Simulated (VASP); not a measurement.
# AlGaN2 (P-4m2) in VASP: single point with HSE06

Aim: the single point of AlGaN2 with HSE06.

Program: VASP 6.6.1. These are calculated values, not measurements. Logs are shortened: lines on timing, memory, paths and dates and some standing lists are left out, and cuts for length are marked.

### Step 1. The cell of the first run

The structure is tetragonal, space group P-4m2 (No. 115). Conventional cell: a = 3.138 Å, b = 3.138 Å, c = 4.423 Å, α = 90.00°, β = 90.00°, γ = 90.00°. Al (site symmetry -4m2) has 4 N at 1.89 Å within 2.5 Å. Within 2.5 Å of N (site symmetry 2mm) lie 2 Al at 1.89 Å and 2 Ga at 1.95 Å. Ga (site symmetry -4m2) has 4 N at 1.95 Å within 2.6 Å.

### Step 2. Single point, HSE06

POSCAR

```
AlGaN2
1.0
    3.1384692123      0.0000000000      0.0000000000
    0.0000000000      3.1384692123      0.0000000000
    0.0000000000      0.0000000000      4.4227207168
Al N Ga
1 2 1
Direct
    0.0000000000      0.0000000000      0.0000000000
    0.0000000000      0.5000000000      0.2390927583
    0.5000000000      0.0000000000      0.7609072417
    0.5000000000      0.5000000000      0.5000000000
```

INCAR.step1

```
SYSTEM = AlGaN2
PREC     = Accurate       ! precision mode
ENCUT    = 520            ! plane-wave cutoff, eV
EDIFF    = 1E-5           ! SCF threshold, eV
ISMEAR   = 0              ! smearing method
SIGMA    = 0.01           ! smearing width, eV
LREAL    = .FALSE.        ! projectors in reciprocal space
LASPH    = .TRUE.         ! aspherical terms in the spheres
NELM     = 80             ! most SCF steps
ALGO     = Normal         ! electronic algorithm
ISIF     = 2              ! what is computed and relaxed
LWAVE    = .TRUE.         ! write WAVECAR
LCHARG   = .FALSE.        ! write CHGCAR
GGA      = PE             ! functional
NBANDS   = 21             ! bands
```

INCAR.step2

```
SYSTEM = AlGaN2
PREC     = Accurate       ! precision mode
ENCUT    = 520            ! plane-wave cutoff, eV
EDIFF    = 1E-6           ! SCF threshold, eV
ISMEAR   = 0              ! smearing method
SIGMA    = 0.01           ! smearing width, eV
LREAL    = .FALSE.        ! projectors in reciprocal space
LASPH    = .TRUE.         ! aspherical terms in the spheres
NELM     = 80             ! most SCF steps
ALGO     = Normal         ! electronic algorithm
ISIF     = 2              ! what is computed and relaxed
LWAVE    = .FALSE.        ! write WAVECAR
LCHARG   = .FALSE.        ! write CHGCAR
GGA      = PE             ! functional
LHFCALC  = .TRUE.         ! exact exchange
HFSCREEN = 0.2079         ! screening, 1/A
PRECFOCK = Normal       
ISTART   = 1            
NBANDS   = 21             ! bands
```

KPOINTS

```
Automatic mesh
0
G
  4 4 4
  0 0 0
```

Potentials or basis: VASP PAW PBE potentials, release 64 (Al, N, Ga_d).

The run is started by

```console
> cat potpaw_PBE.64/Al/POTCAR potpaw_PBE.64/N/POTCAR potpaw_PBE.64/Ga_d/POTCAR > POTCAR
> cp INCAR.step1 INCAR
> mpirun -np 1 vasp_std > vasp.out
> cp INCAR.step2 INCAR
> mpirun -np 1 vasp_std > vasp.out
```

OUTCAR:

```text
SYSTEM = AlGaN2
   PREC = Accurate
   ENCUT = 520
   EDIFF = 1E-6
   ISMEAR = 0
   LREAL = .FALSE.
   LASPH = .TRUE.
   NELM = 80
   ISIF = 2
   GGA = PE
   LHFCALC = .TRUE.
   HFSCREEN = 0.2079
   PRECFOCK = Normal
   ISTART = 1

 ion  position               nearest neighbor table
   1  0.000  0.000  0.000-   2 1.89   3 1.89   2 1.89   3 1.89   4 3.13   4 3.13   4 3.13   4 3.13
                             4 3.13   4 3.13   4 3.13   4 3.13
   2  0.000  0.500  0.239-   1 1.89   1 1.89   4 1.95   4 1.95
   3  0.500  0.000  0.761-   1 1.89   1 1.89   4 1.95   4 1.95
   4  0.500  0.500  0.500-   2 1.95   3 1.95   3 1.95   2 1.95   1 3.13   1 3.13   1 3.13   1 3.13
                             1 3.13   1 3.13   1 3.13   1 3.13

  LATTYP: Found a simple tetragonal cell.
 ALAT       =     3.1384692123
 C/A-ratio  =     1.4091967828

  Lattice vectors:

 A1 = (   3.1384692123,   0.0000000000,   0.0000000000)
 A2 = (   0.0000000000,   3.1384692123,   0.0000000000)
 A3 = (   0.0000000000,   0.0000000000,   4.4227207168)

Analysis of symmetry for initial positions (statically):
=====================================================================
 Subroutine PRICEL returns:
 Original cell was already a primitive cell.

 Routine SETGRP: Setting up the symmetry group for a
 simple tetragonal supercell.

 Subroutine GETGRP returns: Found  8 space group operations
 (whereof  8 operations were pure point group operations)
 out of a pool of 16 trial point group operations.

The static configuration has the point symmetry D_2d.

Analysis of symmetry for dynamics (positions and initial velocities):
=====================================================================
 Subroutine PRICEL returns:
 Original cell was already a primitive cell.

 Routine SETGRP: Setting up the symmetry group for a
 simple tetragonal supercell.

 Subroutine GETGRP returns: Found  8 space group operations
 (whereof  8 operations were pure point group operations)
 out of a pool of 16 trial point group operations.

The dynamic configuration has the point symmetry D_2d.

 Subroutine INISYM returns: Found  8 space group operations
 (whereof  8 operations are pure point group operations),
 and found     1 'primitive' translations

----------------------------------------------------------------------------------------

                                     Primitive cell

  volume of cell :      43.5638

  direct lattice vectors                    reciprocal lattice vectors
     3.138469212  0.000000000  0.000000000     0.318626672  0.000000000  0.000000000
     0.000000000  3.138469212  0.000000000     0.000000000  0.318626672  0.000000000
     0.000000000  0.000000000  4.422720717     0.000000000  0.000000000  0.226105166

  length of vectors
     3.138469212  3.138469212  4.422720717     0.318626672  0.318626672  0.226105166

  position of ions in fractional coordinates (direct lattice)
     0.000000000  0.000000000  0.000000000
     0.000000000  0.500000000  0.239092758
     0.500000000  0.000000000  0.760907242
     0.500000000  0.500000000  0.500000000

  ion indices of the primitive-cell ions
   primitive index   ion index
                 1           1
                 2           2
                 3           3
                 4           4

----------------------------------------------------------------------------------------

 KPOINTS: Automatic mesh

Automatic generation of k-mesh.
 Grid dimensions read from file:
 generate k-points for:    4    4    4

 Generating k-lattice:

  Cartesian coordinates                     Fractional coordinates (reciprocal lattice)
     0.079656668  0.000000000  0.000000000     0.250000000  0.000000000  0.000000000
     0.000000000  0.079656668  0.000000000     0.000000000  0.250000000  0.000000000
     0.000000000  0.000000000  0.056526291     0.000000000  0.000000000  0.250000000

  Length of vectors
     0.079656668  0.079656668  0.056526291

  Shift w.r.t. Gamma in fractional coordinates (k-lattice)
     0.000000000  0.000000000  0.000000000

 Subroutine IBZKPT returns following result:
 ===========================================

 Found     18 irreducible k-points:

 Following reciprocal coordinates:
            Coordinates               Weight
  0.000000  0.000000  0.000000      1.000000
  0.250000  0.000000  0.000000      4.000000
  0.500000  0.000000  0.000000      2.000000
  0.250000  0.250000  0.000000      4.000000
  0.500000  0.250000  0.000000      4.000000
  0.500000  0.500000  0.000000      1.000000
[... 10 lines left out ...]
  0.500000  0.250000  0.500000      4.000000
  0.500000  0.500000  0.500000      1.000000
   k-points           NKPTS =     18   k-points in BZ     NKDIM =     64   number of bands    NBANDS=     21
   number of dos      NEDOS =    301   number of ions     NIONS =      4
   total plane-waves  NPLWV =  20736
   dimension x,y,z NGX =    24 NGY =   24 NGZ =   36
   dimension x,y,z NGXF=    48 NGYF=   48 NGZF=   72
   ions per type =               1   2   1
   NGX,Y,Z   is equivalent  to a cutoff of  12.71, 12.71, 13.53 a.u.
   NGXF,Y,Z  is equivalent  to a cutoff of  25.43, 25.43, 27.06 a.u.
 SYSTEM =  AlGaN2
   PREC   = accura    normal or accurate (medium, high low for compatibility)
   ISTART =      1    job   : 0-new  1-cont  2-samecut
   ICHARG =      0    charge: 1-file 2-atom 10-const
   ISPIN  =      1    spin polarized calculation?
   LNONCOLLINEAR =      F non collinear calculations
   LSORBIT =      F    spin-orbit coupling
   LASPH  =      T    aspherical Exc in radial PAW
   ENCUT  =  520.0 eV  38.22 Ry    6.18 a.u.   5.84  5.84  8.22*2*pi/ulx,y,z
   NELM   =     80;   NELMIN=  2; NELMDL=  0     # of ELM steps
   EDIFF  = 0.1E-05   stopping-criterion for ELM
   LREAL  =      F    real-space projection
   EDIFFG = 0.1E-04   stopping-criterion for IOM
   NSW    =      0    number of steps for IOM
   IBRION =     -1    ionic relax: 0-MD 1-quasi-New 2-CG
   NFREE  =      0    steps in history (QN), initial steepest desc. (CG)
   ISIF   =      2    stress and relaxation
   ISYM   =      3    0-nonsym 1-usesym 2-fastsym
   POTIM  = 0.5000    time-step for ionic-motion
   TEBEG  =    0.0;   TEEND  =   0.0 temperature during run
   PSTRESS=    0.0 pullay stress
   NELECT =      26.0000    total number of electrons
   NUPDOWN=      -1.0000    fix difference up-down
   EMIN   =  10.00;   EMAX   =-10.00  energy-range for DOS
   EFERMI =   0.00;   METHOD = LEGACY
   ISMEAR =     0;   SIGMA  =   0.01  broadening in eV -4-tet -1-fermi 0-gaus
   EFERMI_NEDOS =   21; number of points for ismear=-14 and -15
   IALGO  =     38    algorithm
   IMIX   =      1    mixing-type and parameters
     AMIX     =   0.40;   BMIX     =  1.00
     AMIX_MAG =   1.60;   BMIX_MAG =  1.00
  volume/ion in A,a.u.               =      10.89        73.50
  Fermi-wavevector in a.u.,A,eV,Ry     =   1.378344  2.604692 25.848775  1.899831
  Thomas-Fermi vector in A             =   2.503414
   LORBIT       =      0    0 simple, 1 ext, 2 COOP (PROOUT), +10 PAW based schemes
   GGA     = PE    functional components
   LHFCALC =     T    Hartree Fock is set to
   PRECFOCK=normal    Normal, Fast or Accurate (Low or Medium for compatibility)
   ENCUT4O =  -1.0   cutoff for four orbital integrals eV
   NKREDX  =     1    reduce k-point grid by
   NKREDY  =     1    reduce k-point grid by
   NKREDZ  =     1    reduce k-point grid by
   AEXX    =    0.2500 exact exchange contribution
   HFSCREEN=    0.2079 screening length (either q_TF or 0.3 A-1)
   HFSCREENC=   0.2079 screening length for correlation (either q_TF or 0.3 A-1)
   ENCUTFOCK=  -1.0 apply spherical cutoff to Coloumb kernel
   IVDW    =     0    specifies the selected vdW correction
   LEPSILON=     F    determine dielectric tensor
   LRPA    =     F    only Hartree local field effects (RPA)
 non-spin polarized calculation
 Gauss-broadening in eV      SIGMA  =   0.01
  energy-cutoff  :      520.00
  volume of cell :       43.56
 maximum number of plane-waves:      1208
 NGX is ok and might be reduce to    24
  NGX = 18; NGY = 18; NGZ = 28

 number of electron      25.9999981 magnetization

 Free energy of the ion-electron system (eV)
  ---------------------------------------------------
  ext. energy  EPLUGINS =         0.00000000
  ---------------------------------------------------
  free energy    TOTEN  =       -32.10689232 eV

  energy without entropy =      -32.10689232  energy(sigma->0) =      -32.10689232

 E-fermi :   4.8468     XC(G=0):  -9.3168

 val. band max:        4.7963427153   @ k =   0.0000   0.0000   0.0000
 cond. band min:       8.9807944180   @ k =   0.0000   0.0000   0.0000
 fundamental gap:      4.1844517027
 Fermi energy:         4.8467579566

 k-point     1 :       0.0000    0.0000    0.0000
  band No.  band energies     occupation
      1     -12.2175      2.00000
      2     -11.1486      2.00000
      3     -10.2798      2.00000
      4     -10.2798      2.00000
      5     -10.2118      2.00000
      6     -10.0761      2.00000
[... 13 lines left out ...]
     20      19.5817      0.00000
     21      21.7864      0.00000

 k-point     2 :       0.2500    0.0000    0.0000
  band No.  band energies     occupation
      1     -11.7524      2.00000
      2     -11.1414      2.00000
      3     -10.2718      2.00000
      4     -10.2352      2.00000
      5     -10.1114      2.00000
      6     -10.0879      2.00000
[... 13 lines left out ...]
     20      18.7448      0.00000
     21      20.1282      0.00000

 k-point     3 :       0.5000    0.0000    0.0000
  band No.  band energies     occupation
      1     -11.3323      2.00000
      2     -11.1221      2.00000
      3     -10.2634      2.00000
      4     -10.1785      2.00000
      5     -10.1464      2.00000
      6      -9.2854      2.00000
[... 13 lines left out ...]
     20      18.4981      0.00000
     21      18.5994      0.00000
[... 313 lines left out ...]
 k-point    17 :       0.5000    0.2500    0.5000
  band No.  band energies     occupation
      1     -11.2600      2.00000
      2     -11.0823      2.00000
      3     -10.2323      2.00000
      4     -10.2046      2.00000
      5     -10.1057      2.00000
      6      -8.7532      2.00000
[... 13 lines left out ...]
     20      18.4325      0.00000
     21      19.0698      0.00000

 k-point    18 :       0.5000    0.5000    0.5000
  band No.  band energies     occupation
      1     -11.1340      2.00000
      2     -11.1340      2.00000
      3     -10.2600      2.00000
      4     -10.1256      2.00000
      5     -10.0892      2.00000
      6      -8.2031      2.00000
[... 13 lines left out ...]
     20      18.0200      0.00000
     21      18.3947      0.00000

------------------------ aborting loop because EDIFF is reached ----------------------------------------

  FORCE on cell =-STRESS in cart. coord.  units (eV):
  Direction    XX          YY          ZZ          XY          YZ          ZX
  --------------------------------------------------------------------------------------
  -------------------------------------------------------------------------------------
  Total       -0.0774456     -0.0774456     -0.2051114      0.0000000      0.0000000      0.0000000
  in kB       -2.8482744     -2.8482744     -7.5435372      0.0000000      0.0000000      0.0000000
  external PRESSURE =      -4.4133620 kB  Pullay stress =       0.0000000 kB

 VOLUME and BASIS-vectors are now :
 -----------------------------------------------------------------------------
  energy-cutoff  :      520.00
  volume of cell :       43.56
      direct lattice vectors                 reciprocal lattice vectors
     3.138469212  0.000000000  0.000000000     0.318626672  0.000000000  0.000000000
     0.000000000  3.138469212  0.000000000     0.000000000  0.318626672  0.000000000
     0.000000000  0.000000000  4.422720717     0.000000000  0.000000000  0.226105166

 POSITION                                       TOTAL-FORCE (eV/Angst)
 -----------------------------------------------------------------------------------
      0.00000      0.00000      0.00000         0.000000     -0.000000      0.000000
      0.00000      1.56923      1.05744        -0.000000     -0.000000      0.014421
      1.56923      0.00000      3.36528         0.000000     -0.000000     -0.014421
      1.56923      1.56923      2.21136         0.000000      0.000000      0.000000
 -----------------------------------------------------------------------------------
    total drift:                               -0.000003     -0.000006      0.000013

  FREE ENERGIE OF THE ION-ELECTRON SYSTEM (eV)
  ---------------------------------------------------
  free  energy   TOTEN  =       -32.1068923186 eV

  energy  without entropy=      -32.1068923186  energy(sigma->0) =      -32.10689232
```

Wall time 26 min (1 thread of AMD EPYC 7R43 (Zen 3), shared host); peak memory 0.25 GiB.

What came out:

```
Free energy            : -32.1069 eV
Pressure               : -0.4 GPa
Largest force          : 0.014 eV/Å
Band gap on the k mesh : 4.18 eV, direct
```

Forces on the atoms (eV/Å):
```
Al   0.000  0.000  0.000
N    0.000  0.000  0.014
N    0.000  0.000 -0.014
Ga   0.000  0.000  0.000
```

Stress tensor (GPa, compression positive):
```
-0.28  0.00  0.00
 0.00 -0.28  0.00
 0.00  0.00 -0.75
```

Caveat: the k points lie up to 0.50 Å⁻¹ apart; the PAW data sets were made with another functional, which shifts forces and pressure a little.
